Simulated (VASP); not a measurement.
# TiO2 (C2/c) in VASP: a series of runs

Runs on TiO2. Level: LDA. Tasks: single point.

Program: VASP 6.6.1. These are calculated values, not measurements. Logs are shortened: lines on timing, memory, paths and dates and some standing lists are left out, and cuts for length are marked.

## (1) The cell of the first run

The typed cell holds 6 atoms: a = 3.739 Å, b = 3.739 Å, c = 5.230 Å, α = 110.91°, β = 110.91°, γ = 90.00°.

## (2) Single point, LDA (strain -0.0450 x Voigt [0, 0, 1, 0, 0, 0])

Input file INCAR:

```
SYSTEM = TiO2
PREC = Accurate ; ENCUT = 600
EDIFF = 1E-6 ; ISMEAR = 0
SIGMA = 0.05 ; LREAL = .FALSE.
LASPH = .TRUE. ; NELM = 120
ALGO = Normal ; ISIF = 2
LWAVE = .FALSE. ; LCHARG = .FALSE.
GGA = CA ; NBANDS = 33
GGA_COMPAT = .FALSE.
```

Input file KPOINTS:

```
Automatic mesh
0
G
  8 8 6
  0 0 0
```

Input file POSCAR:

```
TiO2
1.0
    2.6439701434     -2.6439844221     -0.0185823916
    2.6439701434      2.6439844221     -0.0185823916
   -2.6076207123      0.0000000000      4.5339489732
Ti O
2 4
Direct
    0.1250838811      0.8749161189      0.2500000000
    0.8749161189      0.1250838811      0.7500000000
    0.3329229847      0.0831208130      0.6659429413
    0.6670770153      0.9168791870      0.3340570587
    0.9168791870      0.6670770153      0.8340570587
    0.0831208130      0.3329229847      0.1659429413
```

Potentials or basis: VASP PAW LDA potentials, release 64 (Ti_sv, O).

On the command line:

```bash
$ cat potpaw_LDA.64/Ti_sv/POTCAR potpaw_LDA.64/O/POTCAR > POTCAR
$ mpirun -np 1 vasp_std > vasp.out
```

OUTCAR:

```text
SYSTEM = TiO2
   PREC = Accurate
   ENCUT = 600
   EDIFF = 1E-6
   ISMEAR = 0
   LREAL = .FALSE.
   LASPH = .TRUE.
   NELM = 120
   ISIF = 2
   GGA = CA

 ion  position               nearest neighbor table
   1  0.125  0.875  0.250-   3 1.88   5 1.88   4 1.91   6 1.91   4 1.91   6 1.91
   2  0.875  0.125  0.750-   4 1.88   6 1.88   5 1.91   3 1.91   5 1.91   3 1.91
   3  0.333  0.083  0.666-   1 1.88   2 1.91   2 1.91
   4  0.667  0.917  0.334-   2 1.88   1 1.91   1 1.91
   5  0.917  0.667  0.834-   1 1.88   2 1.91   2 1.91
   6  0.083  0.333  0.166-   2 1.88   1 1.91   1 1.91

  LATTYP: Found a base centered monoclinic cell.
 ALAT       =     5.2880708862
 B/A-ratio  =     0.9999807034
 C/A-ratio  =     0.9890814078
 COS(beta)  =    -0.5046373335

  Lattice vectors:

 A1 = (   2.6439701434,  -2.6439844221,  -0.0185823916)
 A2 = (   2.6439701434,   2.6439844221,  -0.0185823916)
 A3 = (  -2.6076207123,   0.0000000000,   4.5339489732)

Analysis of symmetry for initial positions (statically):
=====================================================================
 Subroutine PRICEL returns:
 Original cell was already a primitive cell.

 Routine SETGRP: Setting up the symmetry group for a
 base centered monoclinic supercell.

 Subroutine GETGRP returns: Found  4 space group operations
 (whereof  2 operations were pure point group operations)
 out of a pool of  4 trial point group operations.

The static configuration has the point symmetry S_2 .
 The point group associated with its full space group is C_2h.

Analysis of symmetry for dynamics (positions and initial velocities):
=====================================================================
 Subroutine PRICEL returns:
 Original cell was already a primitive cell.

 Routine SETGRP: Setting up the symmetry group for a
 base centered monoclinic supercell.

 Subroutine GETGRP returns: Found  4 space group operations
 (whereof  2 operations were pure point group operations)
 out of a pool of  4 trial point group operations.

The dynamic configuration has the point symmetry S_2 .
 The point group associated with its full space group is C_2h.

 Subroutine INISYM returns: Found  4 space group operations
 (whereof  2 operations are pure point group operations),
 and found     1 'primitive' translations

----------------------------------------------------------------------------------------

                                     Primitive cell

  volume of cell :      63.1340

  direct lattice vectors                    reciprocal lattice vectors
     2.643970143 -2.643984422 -0.018582392     0.189877061 -0.189108527  0.109204440
     2.643970143  2.643984422 -0.018582392     0.189877061  0.189108527  0.109204440
    -2.607620712  0.000000000  4.533948973     0.001556422  0.000000000  0.221453432

  length of vectors
     3.739194706  3.739194706  5.230332597     0.289380274  0.289380274  0.221458901

  position of ions in fractional coordinates (direct lattice)
     0.125083881  0.874916119  0.250000000
     0.874916119  0.125083881  0.750000000
     0.332922985  0.083120813  0.665942941
     0.667077015  0.916879187  0.334057059
     0.916879187  0.667077015  0.834057059
     0.083120813  0.332922985  0.165942941

  ion indices of the primitive-cell ions
   primitive index   ion index
                 1           1
                 2           2
                 3           3
                 4           4
                 5           5
                 6           6

----------------------------------------------------------------------------------------

 KPOINTS: Automatic mesh

Automatic generation of k-mesh.
 Grid dimensions read from file:
 generate k-points for:    8    8    6

 Generating k-lattice:

  Cartesian coordinates                     Fractional coordinates (reciprocal lattice)
     0.023734633 -0.023638566  0.013650555     0.125000000  0.000000000  0.000000000
     0.023734633  0.023638566  0.013650555     0.000000000  0.125000000  0.000000000
     0.000259404  0.000000000  0.036908905     0.000000000  0.000000000  0.166666667

  Length of vectors
     0.036172534  0.036172534  0.036909817

  Shift w.r.t. Gamma in fractional coordinates (k-lattice)
     0.000000000  0.000000000  0.000000000

 Subroutine IBZKPT returns following result:
 ===========================================

 Found    114 irreducible k-points:

 Following reciprocal coordinates:
            Coordinates               Weight
  0.000000  0.000000  0.000000      1.000000
  0.125000  0.000000  0.000000      4.000000
  0.250000  0.000000  0.000000      4.000000
  0.375000  0.000000  0.000000      4.000000
  0.500000  0.000000  0.000000      2.000000
  0.125000  0.125000  0.000000      2.000000
[... 16 lines left out ...]
  0.125000  0.000000  0.166667      4.000000
  0.250000  0.000000  0.166667      4.000000
 [... further k-points ...]
[... 37 lines left out ...]
     AMIX     =   0.40;   BMIX     =  1.00
     AMIX_MAG =   1.60;   BMIX_MAG =  1.00
  volume/ion in A,a.u.               =      10.52        71.01
  Fermi-wavevector in a.u.,A,eV,Ry     =   1.494173  2.823578 30.375730  2.232553
  Thomas-Fermi vector in A             =   2.606480
   LORBIT       =      0    0 simple, 1 ext, 2 COOP (PROOUT), +10 PAW based schemes
   GGA     = CA    functional components
   LHFCALC =     F    Hartree Fock is set to
   AEXX    =    0.0000 exact exchange contribution
   IVDW    =     0    specifies the selected vdW correction
   LEPSILON=     F    determine dielectric tensor
   LRPA    =     F    only Hartree local field effects (RPA)
 non-spin polarized calculation
 Gauss-broadening in eV      SIGMA  =   0.05
  energy-cutoff  :      600.00
  volume of cell :       63.13
 maximum number of plane-waves:      2137
 NGX is ok and might be reduce to    30

 number of electron      48.0000005 magnetization

 Free energy of the ion-electron system (eV)
  ---------------------------------------------------
  ext. energy  EPLUGINS =         0.00000000
  ---------------------------------------------------
  free energy    TOTEN  =       -58.59954717 eV

  energy without entropy =      -58.59954717  energy(sigma->0) =      -58.59954717

 E-fermi :   4.0187     XC(G=0): -11.7266

 val. band max:        3.7081983550   @ k =   0.5000   0.5000   0.0000
 cond. band min:       5.8485383964   @ k =   0.0000   0.0000   0.0000
 fundamental gap:      2.1403400414
 Fermi energy:         4.0187090513

 k-point     1 :       0.0000    0.0000    0.0000
  band No.  band energies     occupation
      1     -51.5779      2.00000
      2     -51.4720      2.00000
      3     -28.6591      2.00000
      4     -28.2522      2.00000
      5     -28.2522      2.00000
      6     -28.1333      2.00000
[... 25 lines left out ...]
     32       9.5933      0.00000
     33      10.1811      0.00000

 k-point     2 :       0.1250    0.0000    0.0000
  band No.  band energies     occupation
      1     -51.5745      2.00000
      2     -51.4745      2.00000
      3     -28.6520      2.00000
      4     -28.2844      2.00000
      5     -28.2548      2.00000
      6     -28.1434      2.00000
[... 25 lines left out ...]
     32       9.8917      0.00000
     33      10.3680      0.00000

 k-point     3 :       0.2500    0.0000    0.0000
  band No.  band energies     occupation
      1     -51.5653      2.00000
      2     -51.4816      2.00000
      3     -28.6343      2.00000
      4     -28.3551      2.00000
      5     -28.2603      2.00000
      6     -28.1645      2.00000
[... 25 lines left out ...]
     32      10.1404      0.00000
     33      10.8009      0.00000

 k-point     4 :       0.3750    0.0000    0.0000
  band No.  band energies     occupation
      1     -51.5542      2.00000
      2     -51.4907      2.00000
      3     -28.6138      2.00000
      4     -28.4240      2.00000
      5     -28.2652      2.00000
      6     -28.1790      2.00000
[... 673 lines left out ...]
     32       9.5403      0.00000
     33      10.0937      0.00000

 k-point    23 :       0.1250    0.0000    0.1667
  band No.  band energies     occupation
      1     -51.5629      2.00000
      2     -51.4863      2.00000
      3     -28.5901      2.00000
      4     -28.3068      2.00000
      5     -28.2706      2.00000
      6     -28.1407      2.00000
[... 25 lines left out ...]
     32       9.8739      0.00000
     33      10.2416      0.00000

 k-point    24 :       0.2500    0.0000    0.1667
  band No.  band energies     occupation
      1     -51.5518      2.00000
      2     -51.4954      2.00000
      3     -28.5664      2.00000
      4     -28.3845      2.00000
      5     -28.2739      2.00000
      6     -28.1706      2.00000
[... 25 lines left out ...]
     32      10.2433      0.00000
     33      10.6422      0.00000

 [... further k-points ...]
[... 5 lines left out ...]
  --------------------------------------------------------------------------------------
  -------------------------------------------------------------------------------------
  Total        3.3172391      3.3187844     10.4865864      0.0000000      0.0000000      0.0225752
  in kB       84.1829875     84.2222052    266.1225658      0.0000000      0.0000000      0.5729003
  external PRESSURE =     144.8425862 kB  Pullay stress =       0.0000000 kB

 VOLUME and BASIS-vectors are now :
 -----------------------------------------------------------------------------
  energy-cutoff  :      600.00
  volume of cell :       63.13
      direct lattice vectors                 reciprocal lattice vectors
     2.643970143 -2.643984422 -0.018582392     0.189877061 -0.189108527  0.109204440
     2.643970143  2.643984422 -0.018582392     0.189877061  0.189108527  0.109204440
    -2.607620712  0.000000000  4.533948973     0.001556422  0.000000000  0.221453432

 POSITION                                       TOTAL-FORCE (eV/Angst)
 -----------------------------------------------------------------------------------
      1.99206      1.98254      1.11490         0.000000     -0.005744      0.000000
      0.68825     -1.98254      3.38188         0.000000      0.005744      0.000000
     -0.63652     -0.66047      3.01162         0.007458      0.003649      1.237089
      3.31684      0.66047      1.48516        -0.007458     -0.003649     -1.237089
      2.01303     -0.66047      3.75214        -0.007458      0.003649     -1.237089
      0.66729      0.66047      0.74465         0.007458     -0.003649      1.237089
 -----------------------------------------------------------------------------------
    total drift:                                0.000000     -0.000000     -0.000000

  FREE ENERGIE OF THE ION-ELECTRON SYSTEM (eV)
  ---------------------------------------------------
  free  energy   TOTEN  =       -58.5995471670 eV

  energy  without entropy=      -58.5995471670  energy(sigma->0) =      -58.59954717
```

Wall time 7.5 min (1 thread of Oxide Virtual Turin-like, shared host); peak memory 0.3 GiB.

What came out:

```
Free energy            : -58.5995 eV
Pressure               : 14.5 GPa
Largest force          : 1.237 eV/Å
Band gap on the k mesh : 2.14 eV (least direct gap 2.44 eV)
```

Forces on the atoms (eV/Å):
```
Ti   0.000 -0.006  0.000
Ti   0.000  0.006  0.000
O    0.007  0.004  1.237
O   -0.007 -0.004 -1.237
O   -0.007  0.004 -1.237
O    0.007 -0.004  1.237
```

Caveat: the cell differs from its parent crystal (strain -0.0450 x Voigt [0, 0, 1, 0, 0, 0]); the stress differs along the axes, from 8 to 27 GPa; forces of over 1 eV/Å act on the atoms, so gaps and moduli don't describe the material at rest. A k mesh can miss the band edges.

## (3) Single point, LDA (strain -0.0300 x Voigt [0, 0, 1, 0, 0, 0])

Input file INCAR:

```
SYSTEM = TiO2
PREC = Accurate
ENCUT = 600
EDIFF = 1E-6
ISMEAR = 0
SIGMA = 0.05
LREAL = .FALSE.
LASPH = .TRUE.
NELM = 120
ALGO = Normal
ISIF = 2
LWAVE = .FALSE.
LCHARG = .TRUE.
GGA = CA
LELF = .TRUE.
LVHAR = .TRUE.
NBANDS = 33
GGA_COMPAT = .FALSE.
```

KPOINTS is that of step 2.

POSCAR, as its differences from that of step 2:

```diff
@@ -2,5 +2,5 @@
 1.0
-    2.6439701434     -2.6439844221     -0.0185823916
-    2.6439701434      2.6439844221     -0.0185823916
-   -2.6076207123      0.0000000000      4.5339489732
+    2.6439701434     -2.6439844221     -0.0188742616
+    2.6439701434      2.6439844221     -0.0188742616
+   -2.6076207123      0.0000000000      4.6051628315
 Ti O
```

Potentials or basis: VASP PAW LDA potentials, release 64 (Ti_sv, O).

On the command line:

```bash
$ cat potpaw_LDA.64/Ti_sv/POTCAR potpaw_LDA.64/O/POTCAR > POTCAR
$ mpirun -np 1 vasp_std > vasp.out
```

Run time: 7.5 min. Hardware: 1 thread of Oxide Virtual Turin-like, shared host; peak memory 0.29 GiB.

Results (log left out):

```yaml
Free_energy: -58.7356 eV
Pressure: 9.4 GPa
Largest_force: 0.764 eV/Å
Band_gap_on_the_k_mesh: 2.13 eV (least direct gap 2.44 eV)
```

Forces in eV/Å, atoms in the order of the input:
```
Ti   0.000 -0.003  0.000
Ti   0.000  0.003  0.000
O    0.004  0.002  0.764
O   -0.004 -0.002 -0.764
O   -0.004  0.002 -0.764
O    0.004 -0.002  0.764
```

Stress tensor (GPa, compression positive):
```
 5.81  0.00  0.03
 0.00  5.81  0.00
 0.03  0.00 16.65
```

Levels at points of the mesh, in eV from the valence-band top:
| k point | band 22 | band 23 | band 24 | band 25 | band 26 | band 27 |
| --- | --- | --- | --- | --- | --- | --- |
| (0.00, 0.00, 0.00) | -0.57 | -0.49 | -0.49 | 2.13 | 3.08 | 4.30 |
| (0.50, 0.00, 0.00) | -1.02 | -0.65 | -0.53 | 3.40 | 3.80 | 3.88 |
| (0.50, 0.50, 0.00) | -2.10 | 0.00 | 0.00 | 3.65 | 3.65 | 4.18 |
| (0.00, 0.00, 0.50) | -1.19 | -0.04 | -0.04 | 2.58 | 2.58 | 4.09 |
| (0.50, 0.00, 0.50) | -1.02 | -0.65 | -0.53 | 3.40 | 3.80 | 3.88 |
| (0.50, 0.50, 0.50) | -2.11 | 0.00 | 0.00 | 3.65 | 3.65 | 4.18 |

Caveat: the cell differs from its parent crystal (strain -0.0300 x Voigt [0, 0, 1, 0, 0, 0]); the stress differs along the axes, from 6 to 17 GPa. A k mesh can miss the band edges.

## (4) Single point, LDA (strain +0.0150 x Voigt [0, 0, 1, 0, 0, 0])

Input file INCAR:

```
PREC     = Accurate       # precision mode
ENCUT    = 600            # plane-wave cutoff, eV
EDIFF    = 1E-6           # SCF threshold, eV
ISMEAR   = 0              # smearing method
SIGMA    = 0.05           # smearing width, eV
LREAL    = F              # projectors in reciprocal space
LASPH    = T              # aspherical terms in the spheres
NELM     = 120            # most SCF steps
ALGO     = Normal         # electronic algorithm
ISIF     = 2              # what is computed and relaxed
LWAVE    = F              # write WAVECAR
LCHARG   = F              # write CHGCAR
GGA      = CA             # functional
NBANDS   = 33             # bands
GGA_COMPAT= F
```

Input file KPOINTS:

```
Automatic mesh
0
Gamma
  8 8 6
```

POSCAR, as its differences from that of step 3:

```diff
@@ -2,5 +2,5 @@
 1.0
-    2.6439701434     -2.6439844221     -0.0188742616
-    2.6439701434      2.6439844221     -0.0188742616
-   -2.6076207123      0.0000000000      4.6051628315
+    2.6439701434     -2.6439844221     -0.0197498717
+    2.6439701434      2.6439844221     -0.0197498717
+   -2.6076207123      0.0000000000      4.8188044061
 Ti O
```

On the command line:

```bash
$ cat potpaw_LDA.64/Ti_sv/POTCAR potpaw_LDA.64/O/POTCAR > POTCAR
$ mpirun -np 1 vasp_std > vasp.out
```

Run time: 9.2 min. Hardware: 1 thread of Oxide Virtual Turin-like, shared host; peak memory 0.31 GiB.

The run converged. Its results:

```yaml
Free_energy: -58.8347 eV
Pressure: -2.4 GPa
Largest_force: 0.243 eV/Å
Band_gap_on_the_k_mesh: 2.09 eV (least direct gap 2.42 eV)
```

Forces on the atoms (eV/Å):
```
Ti   0.000  0.001  0.000
Ti   0.000 -0.001  0.000
O   -0.002 -0.001 -0.243
O    0.002  0.001  0.243
O    0.002 -0.001  0.243
O   -0.002  0.001 -0.243
```

Stress tensor (GPa, compression positive):
```
-1.13  0.00 -0.02
 0.00 -1.13  0.00
-0.02  0.00 -5.05
```

Levels at points of the mesh, in eV from the valence-band top:
```csv
k point,band 22,band 23,band 24,band 25,band 26,band 27
"(0.00, 0.00, 0.00)",-0.81,-0.47,-0.47,2.09,2.83,4.06
"(0.50, 0.00, 0.00)",-0.99,-0.85,-0.66,3.29,3.59,3.61
"(0.50, 0.50, 0.00)",-2.16,-0.01,-0.01,3.34,3.34,3.85
"(0.00, 0.00, 0.50)",-1.29,-0.10,-0.10,2.44,2.44,3.82
"(0.50, 0.00, 0.50)",-0.99,-0.85,-0.66,3.29,3.59,3.61
"(0.50, 0.50, 0.50)",-2.16,-0.01,-0.01,3.34,3.34,3.86
```

Caveat: the cell differs from its parent crystal (strain +0.0150 x Voigt [0, 0, 1, 0, 0, 0]). A k mesh can miss the band edges.

## (5) Single point, LDA (strain +0.0300 x Voigt [0, 0, 1, 0, 0, 0])

Input file INCAR:

```
SYSTEM = TiO2
  PREC = Accurate
  ENCUT = 600
  EDIFF = 1E-6
  ISMEAR = 0
  SIGMA = 0.05
  LREAL = .False.
  LASPH = .True.
  NELM = 120
  ALGO = Normal
  ISIF = 2
  LWAVE = .False.
  LCHARG = .False.
  GGA = CA
  NBANDS = 33
  GGA_COMPAT = .False.
```

Input file KPOINTS:

```
regular mesh
0
Gamma
  8 8 6
  0 0 0
```

POSCAR, as its differences from that of step 4:

```diff
@@ -2,5 +2,5 @@
 1.0
-    2.6439701434     -2.6439844221     -0.0197498717
-    2.6439701434      2.6439844221     -0.0197498717
-   -2.6076207123      0.0000000000      4.8188044061
+    2.6439701434     -2.6439844221     -0.0200417418
+    2.6439701434      2.6439844221     -0.0200417418
+   -2.6076207123      0.0000000000      4.8900182643
 Ti O
```

On the command line:

```bash
$ cat potpaw_LDA.64/Ti_sv/POTCAR potpaw_LDA.64/O/POTCAR > POTCAR
$ mpirun -np 1 vasp_std > vasp.out
```

It took 6.2 min on 1 thread of Oxide Virtual Turin-like, shared host; peak memory 0.31 GiB.

It converged, with:

* Free energy: -58.7898 eV
* Pressure: -5.5 GPa
* Largest force: 0.468 eV/Å
* Band gap on the k mesh: 2.07 eV (least direct gap 2.42 eV)

Forces on the atoms (eV/Å):
```
Ti   0.000  0.002  0.000
Ti   0.000 -0.002  0.000
O   -0.003 -0.002 -0.468
O    0.003  0.002  0.468
O    0.003 -0.002  0.468
O   -0.003  0.002 -0.468
```

Stress tensor (GPa, compression positive):
```
 -3.19   0.00  -0.02
  0.00  -3.18   0.00
 -0.02   0.00 -10.14
```

Levels at points of the mesh, in eV from the valence-band top:
```
           k point  band 21  band 22  band 23  band 24  band 25  band 26  band 27  band 28
(0.00, 0.00, 0.00)    -0.89    -0.86    -0.47    -0.47     2.07     2.75     3.99     3.99
(0.50, 0.00, 0.00)    -1.94    -0.98    -0.93    -0.70     3.25     3.50     3.55     3.59
(0.50, 0.50, 0.00)    -2.18    -2.17    -0.01    -0.01     3.24     3.24     3.75     3.76
(0.00, 0.00, 0.50)    -1.33    -1.33    -0.13    -0.13     2.40     2.40     3.76     3.76
(0.50, 0.00, 0.50)    -1.94    -0.98    -0.93    -0.70     3.25     3.50     3.55     3.58
(0.50, 0.50, 0.50)    -2.18    -2.18    -0.01    -0.01     3.24     3.24     3.75     3.75
```

Caveat: the cell differs from its parent crystal (strain +0.0300 x Voigt [0, 0, 1, 0, 0, 0]); the stress differs along the axes, from -10 to -3 GPa. A k mesh can miss the band edges.

## (6) Overview

```csv
cell,gap on the mesh (eV),pressure (GPa),largest force (eV/Å)
"a = 3.739, b = 3.739, c = 5.230 Å, angles 110.9, 110.9, 90.0°, 6 atoms",2.14,14.5,1.24
"a = 3.739, b = 3.739, c = 5.292 Å, angles 110.7, 110.7, 90.0°, 6 atoms",2.13,9.4,0.76
"a = 3.739, b = 3.739, c = 5.479 Å, angles 109.9, 109.9, 90.0°, 6 atoms",2.09,-2.4,0.24
"a = 3.739, b = 3.739, c = 5.542 Å, angles 109.7, 109.7, 90.0°, 6 atoms",2.07,-5.5,0.47
```

Alike in all rows: task single point; level LDA; potentials or basis VASP PAW LDA potentials, release 64 (Ti_sv, O); no spin polarisation; k mesh 8 × 8 × 6; cutoff (eV) 600; smearing gaussian 0.05 eV.

Caveats: the stress differs along the axes, from 8 to 27 GPa (at least some runs); forces of over 1 eV/Å act on the atoms, so gaps and moduli don't describe the material at rest (at least some runs); the stress differs along the axes, from 6 to 17 GPa (at least some runs); the stress differs along the axes, from -10 to -3 GPa (at least some runs).

Absolute energies hang on the potentials; compare differences alone.
